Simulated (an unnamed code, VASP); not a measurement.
One calculation of Sr3Bi, two programs

INCAR

```
SYSTEM = Sr3Bi
PREC     = Accurate       ! precision mode
ENCUT    = 520            ! plane-wave cutoff, eV
EDIFF    = 1E-6           ! SCF threshold, eV
ISMEAR   = 0              ! smearing method
SIGMA    = 0.1            ! smearing width, eV
LREAL    = .FALSE.        ! projectors in reciprocal space
LASPH    = .TRUE.         ! aspherical terms in the spheres
NELM     = 60             ! most SCF steps
ALGO     = Normal         ! electronic algorithm
ISIF     = 2              ! what is computed and relaxed
LWAVE    = .FALSE.        ! write WAVECAR
LCHARG   = .FALSE.        ! write CHGCAR
GGA      = PE             ! functional
NBANDS   = 30             ! bands
```

File KPOINTS:

```
Automatic mesh
0
G
  6 6 2
  0 0 0
```

POSCAR

```
Sr3Bi
1.0
    3.3839179500      0.0000000000      0.0000000000
   -1.6919589800      2.9305589100      0.0000000000
    0.0000000000      0.0000000000     11.0939646200
Sr Bi
3 1
Direct
    0.6666666700      0.3333333300      0.5000000000
    0.3333333300      0.6666666700      0.2540725200
    0.3333333300      0.6666666700      0.7459274800
    0.6666666700      0.3333333300      0.0000000000
```

Input for the unnamed code:

```yaml
crystal:
  lattice:
    - [3.38391795, 0.0, 0.0]
    - [-1.69195898, 2.93055891, 0.0]
    - [0.0, 0.0, 11.09396462]
  atoms:
    - { symbol: Sr, position: [0.66666667, 0.33333333, 0.5] }
    - { symbol: Sr, position: [0.33333333, 0.66666667, 0.25407252] }
    - { symbol: Sr, position: [0.33333333, 0.66666667, 0.74592748] }
    - { symbol: Bi, position: [0.66666667, 0.33333333, 0.0] }
basis:
  ecutwfc: 420
kpoints:
  mp_grid: { grid: [6, 6, 2] }
hamiltonian:
  xc: pbe
scf:
  occupations: { method: gaussian, width: 0.1 }
  lower_state_search: "off"
output:
  forces: true
  stress: true
  eigenvalues: true
```

Change from the starting cell: species swapped into the ZnCu3 type (P-6m2, No. 187).

Alike in both runs: task single point; functional PBE; k mesh 6 × 6 × 2; occupations gaussian, width 0.1 eV; no spin polarisation.

```csv
,VASP,unnamed code
version,VASP 6.6.1,unnamed code
potentials or method,"VASP PAW PBE potentials, release 64 (Sr_sv, Bi_d)","scalar-relativistic, plane waves, PAW"
plane-wave cutoff (eV),520,420
valence electrons in the cell,45,45
```

|  | VASP | unnamed code | unnamed code less VASP |
| --- | --- | --- | --- |
| gap on the k mesh at the Fermi level (eV) | none | none | - |
| pressure (GPa) | 18.4 | 18.3 | -0.16 |
| traceless stress, the component that is largest in VASP (GPa) | -2.56 | -2.60 | -0.036 |
| rms of the force components (eV/Å) | 0.532 | 0.531 | -0.0012 |

Atom by atom the forces differ by 0.001 eV/Å (rms over components). A gap of «none» marks a metal or a gap that the smearing closes.

Spin-orbit coupling is off throughout.

How long it took:

- unnamed code: 3.5 s of wall time on 1 thread of an Arm Neoverse V1, started by `dft run input.yaml --threads 1 --pin off --max-ram 2560MiB --backend cpu --events-out ev --progress --plain --runs-dir out`.

Each time is that of a single run on a shared host, so it is rough. A run may also have computed things that aren't shown. The unnamed code was a development build.
